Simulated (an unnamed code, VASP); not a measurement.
**BaTiO3: VASP beside the unnamed code**

```
Ba Ti O
1.0
     3.98780    0.00000    0.00000
     0.00000    3.98780    0.00000
     0.00000    0.00000    3.98780
Ba Ti O
1 1 3
Direct
  0.50000 0.50000 0.50000
  0.00000 0.00000 0.00000
  0.50000 0.00000 0.00000
  0.00000 0.50000 0.00000
  0.00000 0.00000 0.50000
```

Alike in both runs: task single point; functional PBE; k mesh 8 × 8 × 8; occupations gaussian, width 0.02 eV; no spin polarisation.

```csv
,VASP,unnamed code
version,VASP 6.6.1,unnamed code
potentials or method,"VASP PAW PBE potentials, release 64 (Ba_sv, Ti_sv, O_h)","scalar-relativistic, plane waves, PAW"
plane-wave cutoff (eV),1340,420
valence electrons in the cell,40,40
```

```tsv
	VASP	unnamed code	unnamed code less VASP
gap on the k mesh at the Fermi level (eV)	1.77	1.83	+0.063
least direct gap on the mesh (eV)	1.90	1.93	+0.024
pressure (GPa)	5.7	4.1	-1.69
```

Spin-orbit coupling is off throughout.

Time and hardware:

|  | VASP | unnamed code |
| --- | --- | --- |
| wall time | not given | 6.8 s |
| run on | 1 core | 1 thread |
| processor | Intel Xeon Platinum 8259CL (Skylake/Cascade Lake) | Arm Neoverse V2 |
| launch command | `mpirun -np 1 vasp_std > vasp.out` | `dft run input.yaml --threads 1 --pin off --max-ram 2560MiB --backend cpu --events-out ev --progress --plain --runs-dir out` |

Each time is that of a single run on a shared host, so it is rough. A run may also have computed things that aren't shown. The unnamed code was a development build. These times show the scale of the cost.
